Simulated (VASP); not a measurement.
# HfSn3Se8 (C2/m) in VASP: single point with PBE

Aim: the single point of HfSn3Se8 with PBE.

All numbers are computed with VASP 6.6.1; they aren't measurements. Logs are shortened: lines on timing, memory, paths and dates and some standing lists are left out, and cuts for length are marked.

## 1. The cell of the first run

The structure is monoclinic, space group C2/m (No. 12). Conventional cell: a = 13.358 Å, b = 7.712 Å, c = 9.749 Å, α = 90.00°, β = 133.17°, γ = 90.00°. Within 3.6 Å of Hf (site symmetry 2/m) lie 6 Se at 2.71 Å. Sn (site symmetry -1) has 6 Se at 2.73 to 2.76 Å within 3.6 Å. Within 3.6 Å of Sn (site symmetry 2/m) lie 6 Se at 2.73 to 2.76 Å. Within 3.6 Å of Se (site symmetry 1) lie 1 Hf at 2.71 Å and 2 Sn at 2.76 Å. Se (site symmetry m) has 1 Hf at 2.71 Å and 2 Sn at 2.75 Å within 3.6 Å. Within 3.6 Å of Se (site symmetry m) lie 3 Sn at 2.73 Å.

## 2. Single point, PBE

The input, INCAR:

```
SYSTEM = HfSn3Se8
ALGO     = Normal         ! electronic algorithm
EDIFF    = 1E-6           ! SCF threshold, eV
ENCUT    = 520            ! plane-wave cutoff, eV
GGA      = PE             ! functional
ISIF     = 2              ! what is computed and relaxed
ISMEAR   = 0              ! smearing method
LASPH    = .TRUE.         ! aspherical terms in the spheres
LCHARG   = .FALSE.        ! write CHGCAR
LREAL    = .FALSE.        ! projectors in reciprocal space
LWAVE    = .FALSE.        ! write WAVECAR
NBANDS   = 62             ! bands
NELM     = 100            ! most SCF steps
PREC     = Accurate       ! precision mode
SIGMA    = 0.1            ! smearing width, eV
```

The input, KPOINTS:

```
k-points
0
G
  4 4 4
  0 0 0
```

The input, POSCAR:

```
HfSn3Se8
1.0
    6.6791586000     -3.8559390000      0.0000000000
    6.6791586000      3.8559390000      0.0000000000
   -6.6703029000      0.0000000000      7.1102108000
Hf Sn Se
1 3 8
Direct
    0.0000000000      0.0000000000      0.0000000000
    0.5000000000      0.0000000000      0.0000000000
    0.0000000000      0.5000000000      0.0000000000
    0.5000000000      0.5000000000      0.0000000000
    0.7844810000      0.2764940000      0.2250240000
    0.2763250000      0.2763250000      0.2246290000
    0.7778330000      0.7778330000      0.2227300000
    0.2764940000      0.7844810000      0.2250240000
    0.2155190000      0.7235060000      0.7749760000
    0.7236750000      0.7236750000      0.7753710000
    0.2221670000      0.2221670000      0.7772700000
    0.7235060000      0.2155190000      0.7749760000
```

Potentials or basis: VASP PAW PBE potentials, release 64 (Hf_pv, Sn_d, Se).

The run is started by

```sh
$ cat potpaw_PBE.64/Hf_pv/POTCAR potpaw_PBE.64/Sn_d/POTCAR potpaw_PBE.64/Se/POTCAR > POTCAR
$ mpirun -np 1 vasp_std > vasp.out
```

OUTCAR:

```text
SYSTEM = HfSn3Se8
   EDIFF = 1E-6
   ENCUT = 520
   GGA = PE
   ISIF = 2
   ISMEAR = 0
   LASPH = .TRUE.
   LREAL = .FALSE.
   NELM = 100
   PREC = Accurate

 ion  position               nearest neighbor table
   1  0.000  0.000  0.000-   5 2.71   8 2.71   9 2.71  12 2.71  10 2.71   6 2.71
   2  0.500  0.000  0.000-   7 2.73  11 2.73  10 2.75   6 2.75   5 2.76   9 2.76
   3  0.000  0.500  0.000-   7 2.73  11 2.73  10 2.75   6 2.75   8 2.76  12 2.76
   4  0.500  0.500  0.000-   7 2.73  11 2.73   8 2.76   9 2.76   5 2.76  12 2.76
   5  0.784  0.276  0.225-   1 2.71   4 2.76   2 2.76
   6  0.276  0.276  0.225-   1 2.71   2 2.75   3 2.75
   7  0.778  0.778  0.223-   4 2.73   3 2.73   2 2.73
   8  0.276  0.784  0.225-   1 2.71   4 2.76   3 2.76
   9  0.216  0.724  0.775-   1 2.71   4 2.76   2 2.76
  10  0.724  0.724  0.775-   1 2.71   2 2.75   3 2.75
  11  0.222  0.222  0.777-   4 2.73   3 2.73   2 2.73
  12  0.724  0.216  0.775-   1 2.71   4 2.76   3 2.76

  LATTYP: Found a base centered monoclinic cell.
 ALAT       =    13.3583172000
 B/A-ratio  =     0.5773090940
 C/A-ratio  =     0.7298268341
 COS(beta)  =    -0.6841856744

  Lattice vectors:

 A1 = (   6.6791586000,  -3.8559390000,   0.0000000000)
 A2 = (   6.6791586000,   3.8559390000,   0.0000000000)
 A3 = (  -6.6703029000,   0.0000000000,   7.1102108000)

Analysis of symmetry for initial positions (statically):
=====================================================================
 Subroutine PRICEL returns:
 Original cell was already a primitive cell.

 Routine SETGRP: Setting up the symmetry group for a
 base centered monoclinic supercell.

 Subroutine GETGRP returns: Found  4 space group operations
 (whereof  4 operations were pure point group operations)
 out of a pool of  4 trial point group operations.

The static configuration has the point symmetry C_2h.

Analysis of symmetry for dynamics (positions and initial velocities):
=====================================================================
 Subroutine PRICEL returns:
 Original cell was already a primitive cell.

 Routine SETGRP: Setting up the symmetry group for a
 base centered monoclinic supercell.

 Subroutine GETGRP returns: Found  4 space group operations
 (whereof  4 operations were pure point group operations)
 out of a pool of  4 trial point group operations.

The dynamic configuration has the point symmetry C_2h.

 Subroutine INISYM returns: Found  4 space group operations
 (whereof  4 operations are pure point group operations),
 and found     1 'primitive' translations

----------------------------------------------------------------------------------------

                                     Primitive cell

  volume of cell :     366.2388

  direct lattice vectors                    reciprocal lattice vectors
     6.679158600 -3.855939000  0.000000000     0.074859729 -0.129670101  0.070228166
     6.679158600  3.855939000  0.000000000     0.074859729  0.129670101  0.070228166
    -6.670302900  0.000000000  7.110210800     0.000000000  0.000000000  0.140642806

  length of vectors
     7.712290527  7.712290527  9.749258351     0.165379289  0.165379289  0.140642806

  position of ions in fractional coordinates (direct lattice)
     0.000000000  0.000000000  0.000000000
     0.500000000  0.000000000  0.000000000
     0.000000000  0.500000000  0.000000000
     0.500000000  0.500000000  0.000000000
     0.784481000  0.276494000  0.225024000
     0.276325000  0.276325000  0.224629000
     0.777833000  0.777833000  0.222730000
     0.276494000  0.784481000  0.225024000
     0.215519000  0.723506000  0.774976000
     0.723675000  0.723675000  0.775371000
     0.222167000  0.222167000  0.777270000
     0.723506000  0.215519000  0.774976000

  ion indices of the primitive-cell ions
   primitive index   ion index
                 1           1
                 2           2
                 3           3
                 4           4
                 5           5
                 6           6
                 7           7
                 8           8
                 9           9
                10          10
                11          11
                12          12

----------------------------------------------------------------------------------------

 KPOINTS: k-points

Automatic generation of k-mesh.
 Grid dimensions read from file:
 generate k-points for:    4    4    4

 Generating k-lattice:

  Cartesian coordinates                     Fractional coordinates (reciprocal lattice)
     0.018714932 -0.032417525  0.017557042     0.250000000  0.000000000 -0.000000000
     0.018714932  0.032417525  0.017557042     0.000000000  0.250000000 -0.000000000
     0.000000000  0.000000000  0.035160702     0.000000000  0.000000000  0.250000000

  Length of vectors
     0.041344822  0.041344822  0.035160702

  Shift w.r.t. Gamma in fractional coordinates (k-lattice)
     0.000000000  0.000000000  0.000000000

 Subroutine IBZKPT returns following result:
 ===========================================

 Found     24 irreducible k-points:

 Following reciprocal coordinates:
            Coordinates               Weight
  0.000000  0.000000  0.000000      1.000000
  0.250000 -0.000000 -0.000000      4.000000
  0.500000 -0.000000 -0.000000      2.000000
  0.250000  0.250000 -0.000000      2.000000
  0.500000  0.250000 -0.000000      4.000000
 -0.250000  0.250000  0.000000      2.000000
[... 16 lines left out ...]
 -0.250000  0.250000  0.500000      2.000000
  0.500000  0.500000  0.500000      1.000000
   k-points           NKPTS =     24   k-points in BZ     NKDIM =     24   number of bands    NBANDS=     62
   number of dos      NEDOS =    301   number of ions     NIONS =     12
   total plane-waves  NPLWV = 288000
   dimension x,y,z NGX =    60 NGY =   60 NGZ =   80
   dimension x,y,z NGXF=   120 NGYF=  120 NGZF=  160
   ions per type =               1   3   8
   NGX,Y,Z   is equivalent  to a cutoff of  12.93, 12.93, 13.64 a.u.
   NGXF,Y,Z  is equivalent  to a cutoff of  25.87, 25.87, 27.28 a.u.
 SYSTEM =  HfSn3Se8
   PREC   = accura    normal or accurate (medium, high low for compatibility)
   ISTART =      0    job   : 0-new  1-cont  2-samecut
   ICHARG =      2    charge: 1-file 2-atom 10-const
   ISPIN  =      1    spin polarized calculation?
   LNONCOLLINEAR =      F non collinear calculations
   LSORBIT =      F    spin-orbit coupling
   LASPH  =      T    aspherical Exc in radial PAW
   ENCUT  =  520.0 eV  38.22 Ry    6.18 a.u.  14.34 14.34 18.13*2*pi/ulx,y,z
   NELM   =    100;   NELMIN=  2; NELMDL= -5     # of ELM steps
   EDIFF  = 0.1E-05   stopping-criterion for ELM
   LREAL  =      F    real-space projection
   EDIFFG = 0.1E-04   stopping-criterion for IOM
   NSW    =      0    number of steps for IOM
   IBRION =     -1    ionic relax: 0-MD 1-quasi-New 2-CG
   NFREE  =      0    steps in history (QN), initial steepest desc. (CG)
   ISIF   =      2    stress and relaxation
   ISYM   =      2    0-nonsym 1-usesym 2-fastsym
   POTIM  = 0.5000    time-step for ionic-motion
   TEBEG  =    0.0;   TEEND  =   0.0 temperature during run
   PSTRESS=    0.0 pullay stress
   NELECT =     100.0000    total number of electrons
   NUPDOWN=      -1.0000    fix difference up-down
   EMIN   =  10.00;   EMAX   =-10.00  energy-range for DOS
   EFERMI =   0.00;   METHOD = LEGACY
   ISMEAR =     0;   SIGMA  =   0.10  broadening in eV -4-tet -1-fermi 0-gaus
   EFERMI_NEDOS =   21; number of points for ismear=-14 and -15
   IALGO  =     38    algorithm
   IMIX   =      4    mixing-type and parameters
     AMIX     =   0.40;   BMIX     =  1.00
     AMIX_MAG =   1.60;   BMIX_MAG =  1.00
  volume/ion in A,a.u.               =      30.52       205.96
  Fermi-wavevector in a.u.,A,eV,Ry     =   1.062071  2.007022 15.347288  1.127994
  Thomas-Fermi vector in A             =   2.197509
   LORBIT       =      0    0 simple, 1 ext, 2 COOP (PROOUT), +10 PAW based schemes
   GGA     = PE    functional components
   LHFCALC =     F    Hartree Fock is set to
   AEXX    =    0.0000 exact exchange contribution
   IVDW    =     0    specifies the selected vdW correction
   LEPSILON=     F    determine dielectric tensor
   LRPA    =     F    only Hartree local field effects (RPA)
 non-spin polarized calculation
 Gauss-broadening in eV      SIGMA  =   0.10
  energy-cutoff  :      520.00
  volume of cell :      366.24
 maximum number of plane-waves:      9892
 NGX is ok and might be reduce to    60

 number of electron     100.0000000 magnetization

 number of electron      99.9999991 magnetization

 Free energy of the ion-electron system (eV)
  ---------------------------------------------------
  ext. energy  EPLUGINS =         0.00000000
  ---------------------------------------------------
  free energy    TOTEN  =       -56.07784772 eV

  energy without entropy =      -56.07533379  energy(sigma->0) =      -56.07659076

 E-fermi :   2.3017     XC(G=0):  -8.5191

 val. band max:        2.1508248695   @ k =  -0.2500  -0.2500   0.2500
 cond. band min:       2.4018379685   @ k =   0.0000   0.0000   0.0000
 fundamental gap:      0.2510130990
 Fermi energy:         2.3016650988

 k-point     1 :       0.0000    0.0000    0.0000
  band No.  band energies     occupation
      1     -28.7878      2.00000
      2     -28.7863      2.00000
      3     -28.7340      2.00000
      4     -19.1167      2.00000
      5     -19.0863      2.00000
      6     -19.0818      2.00000
[... 54 lines left out ...]
     61       6.9371      0.00000
     62       7.0897      0.00000

 k-point     2 :       0.2500   -0.0000   -0.0000
  band No.  band energies     occupation
      1     -28.7878      2.00000
      2     -28.7863      2.00000
      3     -28.7340      2.00000
      4     -19.1096      2.00000
      5     -19.0847      2.00000
      6     -19.0757      2.00000
[... 1429 lines left out ...]
      6     -19.0793      2.00000
[... 54 lines left out ...]
     61       7.4150      0.00000
     62       7.4879      0.00000

------------------------ aborting loop because EDIFF is reached ----------------------------------------

  FORCE on cell =-STRESS in cart. coord.  units (eV):
  Direction    XX          YY          ZZ          XY          YZ          ZX
  --------------------------------------------------------------------------------------
  -------------------------------------------------------------------------------------
  Total       -0.1058179     -0.1072779     -0.0099560      0.0000000      0.0000000     -0.0032892
  in kB       -0.4629194     -0.4693064     -0.0435541      0.0000000      0.0000000     -0.0143894
  external PRESSURE =      -0.3252600 kB  Pullay stress =       0.0000000 kB

 VOLUME and BASIS-vectors are now :
 -----------------------------------------------------------------------------
  energy-cutoff  :      520.00
  volume of cell :      366.24
      direct lattice vectors                 reciprocal lattice vectors
     6.679158600 -3.855939000  0.000000000     0.074859729 -0.129670101  0.070228166
     6.679158600  3.855939000  0.000000000     0.074859729  0.129670101  0.070228166
    -6.670302900  0.000000000  7.110210800     0.000000000  0.000000000  0.140642806

 POSITION                                       TOTAL-FORCE (eV/Angst)
 -----------------------------------------------------------------------------------
      0.00000      0.00000      0.00000         0.000000     -0.000000      0.000000
      3.33958     -1.92797      0.00000         0.000000      0.000000      0.000000
      3.33958      1.92797      0.00000         0.000000     -0.000000      0.000000
      6.67916      0.00000      0.00000         0.000000     -0.000000      0.000000
      5.58544     -1.95877      1.59997         0.014468     -0.023821     -0.004669
      2.19289      0.00000      1.59716        -0.027954      0.000000     -0.004458
      8.90486      0.00000      1.58366        -0.001387      0.000000      0.020258
      5.58544      1.95877      1.59997         0.014468      0.023821     -0.004669
      1.10257      1.95877      5.51024        -0.014468      0.023821      0.004669
      4.49512      0.00000      5.51305         0.027954      0.000000      0.004458
     -2.21685      0.00000      5.52655         0.001387      0.000000     -0.020258
      1.10257     -1.95877      5.51024        -0.014468     -0.023821      0.004669
 -----------------------------------------------------------------------------------
    total drift:                               -0.000000     -0.000000     -0.000000

  FREE ENERGIE OF THE ION-ELECTRON SYSTEM (eV)
  ---------------------------------------------------
  free  energy   TOTEN  =       -56.0778477228 eV

  energy  without entropy=      -56.0753337916  energy(sigma->0) =      -56.07659076
```

Wall time 17 min (1 thread of Intel Xeon 8481C, shared host); peak memory 0.9 GiB.

What came out:

* Free energy: -56.0778 eV
* Pressure: 0.0 GPa
* Largest force: 0.028 eV/Å
* Band gap on the k mesh: 0.25 eV (least direct gap 0.28 eV)

Forces on the atoms (eV/Å):
```
Hf   0.000  0.000  0.000
Sn   0.000  0.000  0.000
Sn   0.000  0.000  0.000
Sn   0.000  0.000  0.000
Se   0.014 -0.024 -0.005
Se  -0.028  0.000 -0.004
Se  -0.001  0.000  0.020
Se   0.014  0.024 -0.005
Se  -0.014  0.024  0.005
Se   0.028  0.000  0.004
Se   0.001  0.000 -0.020
Se  -0.014 -0.024  0.005
```

Levels at points of the mesh, in eV from the valence-band top:
| k point | band 48 | band 49 | band 50 | band 51 | band 52 | band 53 |
| --- | --- | --- | --- | --- | --- | --- |
| (0.00, 0.00, 0.00) | -0.25 | -0.02 | -0.02 | 0.25 | 0.30 | 0.75 |
| (0.50, 0.00, 0.00) | -0.33 | -0.22 | -0.07 | 1.08 | 1.88 | 1.99 |
| (0.50, 0.50, 0.00) | -0.49 | -0.27 | -0.11 | 1.01 | 1.79 | 1.87 |
| (0.00, 0.00, 0.50) | -0.23 | -0.06 | -0.05 | 0.28 | 0.35 | 1.11 |
| (0.50, 0.00, 0.50) | -0.37 | -0.23 | -0.07 | 1.03 | 1.79 | 1.88 |
| (0.50, 0.50, 0.50) | -0.21 | -0.18 | -0.04 | 1.09 | 1.91 | 1.96 |

Caveat: semilocal functionals underestimate gaps, and a narrow one can read as zero; spin-orbit coupling is left out, which moves the levels of the heavy elements; this functional lacks dispersion, which binds layers or chains, so the pressure and a relaxed spacing across them are unreliable.
